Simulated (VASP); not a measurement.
FeO: phonons with PBE+U

The system is FeO.

```xyz
4
Lattice="4.3300 2.1650 2.1650 2.1650 4.3300 2.1650 2.1650 2.1650 4.3300" Properties=species:S:1:pos:R:3 pbc="T T T"
Fe    0.0000    0.0000    0.0000
Fe    4.3300    4.3300    4.3300
O     2.1650    2.1650    2.1650
O     6.4950    6.4950    6.4950
```

| Property | Result |
| --- | --- |
| Program | VASP 6.6.1 |
| Task | phonons |
| Functional | PBE |
| Potentials or basis | VASP PAW PBE potentials, release 64 (Fe, O) |
| Cutoff | 600 eV |
| k mesh | 2 × 2 × 2 |
| Occupations | fermi-dirac, width 0.05 eV |
| Spin | collinear spin, antiferromagnetic start |
| Starting moments | [4.0, -4.0, 0.0, 0.0] μB |
| Hubbard terms | Fe d U = 4.0 eV |
| Dipole correction | no |
| Further INCAR settings | ALGO = Normal; EDIFF = 1e-08; NBANDS = 26; IBRION = 6; POTIM = 0.015; NSW = 1 |

```yaml
Net_moment: -0.02 μB per cell
Site_moments: Fe +3.71, -3.71; O +0.00 μB
Valence_electrons_inside_the_program's_atomic_spheres: Fe 6.74; O 5.01
Highest_phonon_frequency_at_Γ_LO-TO_splitting_left_out: 396 cm⁻¹
```

Phonon frequencies in cm⁻¹ (negative: imaginary):
| q point | frequencies |
| --- | --- |
| (0.000, 0.000, 0.000) | 0 0 0 179 179 180 180 313 357 359 359 396 |

Eigenvalues of the final occupation matrices:
| site | spin | trace | eigenvalues |
| --- | --- | --- | --- |
| site 1 d | 1 | 4.92 | 0.97 0.97 0.97 1.01 1.01 |
| site 1 d | 2 | 1.24 | 0.07 0.12 0.13 0.46 0.46 |
| site 2 d | 1 | 1.23 | 0.07 0.13 0.13 0.45 0.45 |
| site 2 d | 2 | 4.92 | 0.97 0.97 0.97 1.01 1.01 |

Run time: 6.7 min on 1 thread of Intel(R) Xeon(R) Processor (Emerald Rapids) (shared host), peak memory 0.32 GiB.

Caveat: the k points lie up to 1.20 Å⁻¹ apart, too coarse for converged energies, forces and pressures; the cell stands under pressure or tension, which shifts response properties. The state reached can hang on the start; a lower one may exist.
